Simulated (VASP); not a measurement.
# CdS (Cm) in VASP: single point with PBEsol

Aim: the single point of CdS with PBEsol.

Everything below comes from runs of VASP 6.6.1. Logs are shortened: lines on timing, memory, paths and dates and some standing lists are left out, and cuts for length are marked.

### 1 The cell of the first run

It takes space group Cm (No. 8, monoclinic). Conventional cell: a = 5.435 Å, b = 4.998 Å, c = 3.783 Å, α = 90.00°, β = 132.83°, γ = 90.00°. Within 3.3 Å of Cd (site symmetry m) lie 6 S at 2.51 to 2.98 Å. Within 3.3 Å of S (site symmetry m) lie 6 Cd at 2.51 to 2.98 Å.

### 2 Single point, PBEsol (strained and its atoms moved)

The input, INCAR:

```
SYSTEM = CdS
PREC = Accurate
ENCUT = 630
EDIFF = 1E-6
ISMEAR = 0
SIGMA = 0.05
LREAL = .False.
LASPH = .True.
NELM = 120
ALGO = Normal
ISIF = 2
LWAVE = .False.
LCHARG = .True.
GGA = PS
LELF = .True.
LVHAR = .True.
NBANDS = 20
GGA_COMPAT = .False.
```

The input, KPOINTS:

```
Automatic mesh
0
Gamma
  12 12 12
  0 0 0
```

The input, POSCAR:

```
CdS
1.0
    0.0719973306      2.4992297086      2.7165432575
    2.8494974102      0.0000000000      2.7885405881
    2.7775000796      2.4992297086      0.0719973306
Cd S
1 1
Direct
    0.0150275127     -0.0208272368     -0.0150275127
    0.4849724873      0.5208272368      0.5150275127
```

Potentials or basis: VASP PAW PBE potentials, release 64 (Cd_sv_GW, S).

Run with:

```sh
cat potpaw_PBE.64/Cd_sv_GW/POTCAR potpaw_PBE.64/S/POTCAR > POTCAR
mpirun -np 1 vasp_std > vasp.out
```

OUTCAR:

```text
SYSTEM = CdS
   PREC = Accurate
   ENCUT = 630
   EDIFF = 1E-6
   ISMEAR = 0
   LREAL = .False.
   LASPH = .True.
   NELM = 120
   ISIF = 2
   GGA = PS

 ion  position               nearest neighbor table
   1  0.015  0.979  0.985-   2 2.51   2 2.51   2 2.58   2 2.68
   2  0.485  0.521  0.515-   1 2.51   1 2.51   1 2.58   1 2.68

  LATTYP: Found a base centered monoclinic cell.
 ALAT       =     5.4349943461
 B/A-ratio  =     0.9196807023
 C/A-ratio  =     0.6961003086
 COS(beta)  =    -0.6798131855

  Lattice vectors:

 A1 = (   0.0719973306,   2.4992297086,   2.7165432575)
 A2 = (   0.0719973306,  -2.4992297086,   2.7165432575)
 A3 = (   2.7055027490,   0.0000000000,  -2.6445459269)

Analysis of symmetry for initial positions (statically):
=====================================================================
 Subroutine PRICEL returns:
 Original cell was already a primitive cell.

 Routine SETGRP: Setting up the symmetry group for a
 base centered monoclinic supercell.

 Subroutine GETGRP returns: Found  2 space group operations
 (whereof  2 operations were pure point group operations)
 out of a pool of  4 trial point group operations.

The static configuration has the point symmetry C_1h.

Analysis of symmetry for dynamics (positions and initial velocities):
=====================================================================
 Subroutine PRICEL returns:
 Original cell was already a primitive cell.

 Routine SETGRP: Setting up the symmetry group for a
 base centered monoclinic supercell.

 Subroutine GETGRP returns: Found  2 space group operations
 (whereof  2 operations were pure point group operations)
 out of a pool of  4 trial point group operations.

The dynamic configuration has the point symmetry C_1h.

 Subroutine INISYM returns: Found  2 space group operations
 (whereof  2 operations are pure point group operations),
 and found     1 'primitive' translations

----------------------------------------------------------------------------------------

                                     Primitive cell

  volume of cell :      37.6885

  direct lattice vectors                    reciprocal lattice vectors
     0.071997331  2.499229709  2.716543258    -0.184916105  0.200061642  0.188958326
     2.849497410  0.000000000  2.788540588     0.175367407 -0.200061642  0.179409628
[... 79 lines left out ...]
   ISPIN  =      1    spin polarized calculation?
   LNONCOLLINEAR =      F non collinear calculations
   LSORBIT =      F    spin-orbit coupling
   LASPH  =      T    aspherical Exc in radial PAW
   ENCUT  =  630.0 eV  46.30 Ry    6.80 a.u.   7.56  8.16  7.65*2*pi/ulx,y,z
   NELM   =    120;   NELMIN=  2; NELMDL= -5     # of ELM steps
   EDIFF  = 0.1E-05   stopping-criterion for ELM
   LREAL  =      F    real-space projection
   EDIFFG = 0.1E-04   stopping-criterion for IOM
   NSW    =      0    number of steps for IOM
   IBRION =     -1    ionic relax: 0-MD 1-quasi-New 2-CG
   NFREE  =      0    steps in history (QN), initial steepest desc. (CG)
   ISIF   =      2    stress and relaxation
   ISYM   =      2    0-nonsym 1-usesym 2-fastsym
   POTIM  = 0.5000    time-step for ionic-motion
   TEBEG  =    0.0;   TEEND  =   0.0 temperature during run
   PSTRESS=    0.0 pullay stress
   NELECT =      26.0000    total number of electrons
   NUPDOWN=      -1.0000    fix difference up-down
   EMIN   =  10.00;   EMAX   =-10.00  energy-range for DOS
   EFERMI =   0.00;   METHOD = LEGACY
   ISMEAR =     0;   SIGMA  =   0.05  broadening in eV -4-tet -1-fermi 0-gaus
   EFERMI_NEDOS =   21; number of points for ismear=-14 and -15
   IALGO  =     38    algorithm
   IMIX   =      4    mixing-type and parameters
     AMIX     =   0.40;   BMIX     =  1.00
     AMIX_MAG =   1.60;   BMIX_MAG =  1.00
  volume/ion in A,a.u.               =      18.84       127.17
  Fermi-wavevector in a.u.,A,eV,Ry     =   1.446538  2.733560 28.469808  2.092472
  Thomas-Fermi vector in A             =   2.564595
   LORBIT       =      0    0 simple, 1 ext, 2 COOP (PROOUT), +10 PAW based schemes
   GGA     = PS    functional components
   LHFCALC =     F    Hartree Fock is set to
   AEXX    =    0.0000 exact exchange contribution
   IVDW    =     0    specifies the selected vdW correction
   LEPSILON=     F    determine dielectric tensor
   LRPA    =     F    only Hartree local field effects (RPA)
 non-spin polarized calculation
 Gauss-broadening in eV      SIGMA  =   0.05
  energy-cutoff  :      630.00
  volume of cell :       37.69
 maximum number of plane-waves:      1373
   NGX = 15   NGY = 17   NGZ = 15

 number of electron      26.0000001 magnetization

 Free energy of the ion-electron system (eV)
  ---------------------------------------------------
  ext. energy  EPLUGINS =         0.00000000
  ---------------------------------------------------
  free energy    TOTEN  =        -6.60969163 eV

  energy without entropy =       -6.60962779  energy(sigma->0) =       -6.60965971

 E-fermi :   5.9539     XC(G=0): -11.1532

 val. band max:        5.8786622990   @ k =   0.0000  -0.4167   0.0833
 cond. band min:       5.9604393519   @ k =  -0.0000   0.5000  -0.0000
 fundamental gap:      0.0817770529
 Fermi energy:         5.9539233081

 k-point     1 :       0.0000    0.0000    0.0000
  band No.  band energies     occupation
      1     -95.9667      2.00000
      2     -57.0699      2.00000
      3     -57.0636      2.00000
      4     -57.0567      2.00000
      5      -7.8228      2.00000
      6      -2.2469      2.00000
[... 541 lines left out ...]
     19      18.2807      0.00000
     20      19.2786      0.00000

 [... further k-points ...]

------------------------ aborting loop because EDIFF is reached ----------------------------------------

  FORCE on cell =-STRESS in cart. coord.  units (eV):
  Direction    XX          YY          ZZ          XY          YZ          ZX
  --------------------------------------------------------------------------------------
  -------------------------------------------------------------------------------------
  Total        0.8887006      2.9923720      0.5985920     -0.0000000      0.0000000     -0.3433597
  in kB       37.7796235    127.2089762     25.4467956     -0.0000000      0.0000000    -14.5965926
  external PRESSURE =      63.4784651 kB  Pullay stress =       0.0000000 kB

 VOLUME and BASIS-vectors are now :
 -----------------------------------------------------------------------------
  energy-cutoff  :      630.00
  volume of cell :       37.69
      direct lattice vectors                 reciprocal lattice vectors
     0.071997331  2.499229709  2.716543258    -0.184916105  0.200061642  0.188958326
     2.849497410  0.000000000  2.788540588     0.175367407 -0.200061642  0.179409628
     2.777500080  2.499229709  0.071997331     0.184916105  0.200061642 -0.188958326

 POSITION                                       TOTAL-FORCE (eV/Angst)
 -----------------------------------------------------------------------------------
      5.52699      2.49923      2.84220         0.124536      0.000000      0.046984
      2.94950      2.49923      2.80688        -0.124536      0.000000     -0.046984
 -----------------------------------------------------------------------------------
    total drift:                                0.002147      0.000009      0.000567

  FREE ENERGIE OF THE ION-ELECTRON SYSTEM (eV)
  ---------------------------------------------------
  free  energy   TOTEN  =        -6.6096916275 eV

  energy  without entropy=       -6.6096277901  energy(sigma->0) =       -6.60965971
```

OSZICAR:

```text
N       E                     dE             d eps       ncg     rms          rms(c)
DAV:   1     0.447501528533E+03    0.44750E+03   -0.16264E+04 19320   0.191E+03
DAV:   2     0.326400338536E+02   -0.41486E+03   -0.38622E+03 19136   0.620E+02
DAV:   3    -0.573342302313E+01   -0.38373E+02   -0.37737E+02 29052   0.219E+02
DAV:   4    -0.709114841461E+01   -0.13577E+01   -0.13564E+01 26368   0.398E+01
DAV:   5    -0.715016768387E+01   -0.59019E-01   -0.59016E-01 27160   0.826E+00    0.212E+01
DAV:   6    -0.663708194274E+01    0.51309E+00   -0.11575E+00 32748   0.238E+01    0.153E+01
DAV:   7    -0.661588543699E+01    0.21197E-01   -0.36901E-01 29464   0.608E+00    0.537E+00
DAV:   8    -0.661012265208E+01    0.57628E-02   -0.30190E-02 29640   0.308E+00    0.355E-01
DAV:   9    -0.660969706004E+01    0.42559E-03   -0.32153E-03 28420   0.131E+00    0.771E-02
DAV:  10    -0.660969198409E+01    0.50760E-05   -0.68690E-05 30196   0.999E-02    0.361E-02
DAV:  11    -0.660969167584E+01    0.30826E-06   -0.12405E-05 26092   0.470E-02    0.155E-02
DAV:  12    -0.660969162746E+01    0.48375E-07   -0.72305E-07 14088   0.278E-02
   1 F= -.66096916E+01 E0= -.66096597E+01  d E =-.638374E-04
```

Run time: 8.1 min. Hardware: 1 thread of Intel Xeon Platinum 8259CL at 2.50GHz (Skylake/Cascade Lake), shared host; peak memory 0.64 GiB.

Results:

* Free energy: -6.6097 eV
* Pressure: 6.3 GPa
* Largest force: 0.133 eV/Å
* Band gap on the k mesh: zero (bands 13 and 14 overlap by 0.35 eV)

Forces in eV/Å, atoms in the order of the input:
```
Cd   0.125  0.000  0.047
S   -0.125  0.000 -0.047
```

Stress tensor (GPa, compression positive):
```
 3.78  0.00 -1.46
 0.00 12.72  0.00
-1.46  0.00  2.54
```

Caveat: the cell differs from its parent crystal (strained and its atoms moved); the stress differs along the axes, from 3 to 13 GPa; semilocal functionals underestimate gaps, and a narrow one can read as zero; the PAW data sets were made with another functional, which shifts forces and pressure a little.

The gap in the log of VASP goes by the Fermi energy; the results here count the filled bands.